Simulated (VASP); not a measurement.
Here is a VASP 6.6.1 calculation.

The input INCAR:

```
PREC     = Accurate       # precision mode
ENCUT    = 520            # plane-wave cutoff, eV
EDIFF    = 1E-7           # SCF threshold, eV
ISMEAR   = -1             # smearing method
SIGMA    = 0.05           # smearing width, eV
LREAL    = F              # projectors in reciprocal space
LASPH    = T              # aspherical terms in the spheres
NELM     = 80             # most SCF steps
ALGO     = Normal         # electronic algorithm
ISIF     = 2              # what is computed and relaxed
LWAVE    = F              # write WAVECAR
LCHARG   = T              # write CHGCAR
GGA      = PE             # functional
LELF     = T              # ELF
LVHAR    = T            
NBANDS   = 35             # bands
```

KPOINTS

```
Automatic mesh
0
Gamma
  6 6 6
```

POSCAR

```
Al2O3
1.0
    2.3869660000      1.3781150000      4.3378590000
   -2.3869660000      1.3781150000      4.3378590000
    0.0000000000     -2.7562300000      4.3378590000
Al O
4 6
Direct
    0.3520620000      0.3520620000      0.3520620000
    0.1479380000      0.1479380000      0.1479380000
    0.6479380000      0.6479380000      0.6479380000
    0.8520620000      0.8520620000      0.8520620000
    0.9441460000      0.2500000000      0.5558540000
    0.7500000000      0.4441460000      0.0558540000
    0.4441460000      0.0558540000      0.7500000000
    0.5558540000      0.9441460000      0.2500000000
    0.2500000000      0.5558540000      0.9441460000
    0.0558540000      0.7500000000      0.4441460000
```

Potentials or basis: VASP PAW PBE potentials, release 64 (Al, O).

Launch:

```bash
$ cat potpaw_PBE.64/Al/POTCAR potpaw_PBE.64/O/POTCAR > POTCAR
$ mpirun -np 1 vasp_std > vasp.out
```

What does it give for the largest force?

0.059 eV/Å.

Predict the band gap on the k mesh.

6.13 eV.

Forces on the atoms (eV/Å):
```
Al   0.000  0.000  0.026
Al   0.000  0.000 -0.026
Al   0.000  0.000 -0.026
Al   0.000  0.000  0.026
O   -0.030 -0.051  0.000
O    0.030 -0.051  0.000
O   -0.059  0.000  0.000
O    0.059  0.000  0.000
O   -0.030  0.051  0.000
O    0.030  0.051  0.000
```

 A k mesh can miss the band edges.

The PBE single point behind this (10 atoms in its input) took 1.8 min on one MPI rank of AMD EPYC 7R13 (Zen 3). The host was shared, so the time is rough.
